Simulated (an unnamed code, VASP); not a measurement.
# One calculation of Sn, two programs

The input INCAR:

```
ALGO     = Normal         # electronic algorithm
EDIFF    = 1E-6           # SCF threshold, eV
ENCUT    = 520            # plane-wave cutoff, eV
GGA      = PS             # functional
ISIF     = 2              # what is computed and relaxed
ISMEAR   = -1             # smearing method
KPAR     = 4            
LASPH    = T              # aspherical terms in the spheres
LCHARG   = F              # write CHGCAR
LREAL    = F              # projectors in reciprocal space
LWAVE    = F              # write WAVECAR
NBANDS   = 21             # bands
NELM     = 100            # most SCF steps
PREC     = Accurate       # precision mode
SIGMA    = 0.1            # smearing width, eV
```

Contents of KPOINTS:

```
k-points
0
Gamma
  19 19 13
```

POSCAR

```
Sn
1.0
   -3.0022379698      3.0035195395      1.6130565352
    3.0035195395     -3.0022379698      1.6130565352
    3.0017146402      3.0017146402     -1.6107073479
Sn
2
Direct
    0.0000117394      0.9999882606      1.0000000000
    0.7499882606      0.2500117394      0.5000000000
```

Input for the unnamed code:

```yaml
crystal:
  lattice:
    - [-3.0022379698, 3.0035195395, 1.6130565352]
    - [3.0035195395, -3.0022379698, 1.6130565352]
    - [3.0017146402, 3.0017146402, -1.6107073479]
  atoms:
    - { symbol: Sn, position: [1.17394e-05, 0.9999882606, 1.0] }
    - { symbol: Sn, position: [0.7499882606, 0.2500117394, 0.5] }
hamiltonian:
  xc: pbesol
  pseudopotentials:
    kind: paw
    paw:
      Sn: "pseudopotentials/Sn.paw"
basis:
  ecutwfc: 420
  fft_grid_basis: typed
kpoints:
  mp_grid: { grid: [19, 19, 13], shift: [0, 0, 0] }
magnetization:
  spin_polarized: false
scf:
  occupations: { method: fermi_dirac, width: 0.1 }
output:
  stress: true
```

Alike in both runs: task single point; functional PBEsol; k mesh 19 × 19 × 13; occupations fermi-dirac, width 0.1 eV; no spin polarisation.

```csv
,VASP,unnamed code
version,VASP 6.6.1,unnamed code
potentials or method,"VASP PAW PBE potentials, release 64 (Sn_d)","plane waves (420 eV) with PAW, scalar-relativistic"
plane-wave cutoff (eV),520,420
valence electrons in the cell,28,28
```

The unnamed code gave:

```
pressure (GPa)                                                : -3.6
traceless stress, the component that is largest in VASP (GPa) : 0.13
```

Which values does VASP return?

Pressure (GPa): -3.7; traceless stress, the component that is largest in VASP (GPa): 0.14.

VASP's potentials were made for PBE, not for PBEsol, and the unnamed code warns of the same on its side.
